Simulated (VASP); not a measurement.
TiBH:

```xyz
6
Lattice="3.4027 0.0000 0.0000 -1.7013 2.9468 0.0000 0.0000 0.0000 4.9360" Properties=species:S:1:pos:R:3 pbc="T T T"
Ti    0.0000    0.0000    3.6640
Ti    0.0000    0.0000    1.2720
B     0.0000    1.9645    0.0000
B     1.7013    0.9823    0.0000
H     0.0000    1.9645    2.4680
H     1.7013    0.9823    2.4680
```

The cell was generated, and may not be a known phase.

| Property | Result |
| --- | --- |
| Program | VASP 6.6.1 |
| Task | relaxation of cell and atoms |
| Functional | PBE |
| Potentials or basis | VASP PAW PBE potentials, release 64 (Ti_sv, B, H) |
| Cutoff | 600 eV |
| k mesh | 6 × 6 × 4 |
| Occupations | gaussian, width 0.1 eV |
| Spin | no spin polarisation |

At the start: pressure -5.3 GPa; volume 8.25 Å³/atom.

**Question.** How do energy, volume and symmetry change on relaxing?

**Answer.** Over 9 steps the energy falls by 371.1 meV/atom and the volume is 7.84 Å³/atom (-5.0 %); space group P6/mmm (No. 191, to 0.1 Å) before and after.

The path:
```csv
step,energy change (eV),largest force (eV/Å),pressure (GPa),volume (Å³)
1,0.0000,0.1831,-5.31,49.49
2,-1.8939,0.4022,0.30,47.02
3,-1.4652,0.8681,24.76,42.90
4,-2.0889,0.6717,7.18,45.53
5,-2.1777,0.6258,6.64,45.67
6,-2.2127,0.1305,-4.05,47.91
7,-2.2244,0.1065,-0.50,47.15
8,-2.2243,0.0904,-0.94,47.20
9,-2.2268,0.0098,-0.41,47.03
```

Final structure:
```cif
data_structure
_symmetry_space_group_name_H-M 'P 1'
_symmetry_Int_Tables_number 1
_cell_length_a 3.0526
_cell_length_b 3.0526
_cell_length_c 5.8275
_cell_angle_alpha 90.000
_cell_angle_beta 90.000
_cell_angle_gamma 120.000
_cell_volume 47.03
loop_
_atom_site_label
_atom_site_type_symbol
_atom_site_fract_x
_atom_site_fract_y
_atom_site_fract_z
_atom_site_occupancy
Ti1 Ti 0.00000 0.00000 0.73454 1
Ti2 Ti 0.00000 0.00000 0.26546 1
B1 B 0.33333 0.66667 0.00000 1
B2 B 0.66667 0.33333 0.00000 1
H1 H 0.33333 0.66667 0.50000 1
H2 H 0.66667 0.33333 0.50000 1
```

Caveat: a cell axis changed by over 15 % at a fixed basis, so the end point is rough.

Time and hardware: the PBE cell relaxation behind this (6 atoms in its input) needed 17 min of wall time on one MPI rank of virtual AMD Turin. Command: `mpirun -np 1 vasp_std > vasp.out`. The host was shared with other jobs.
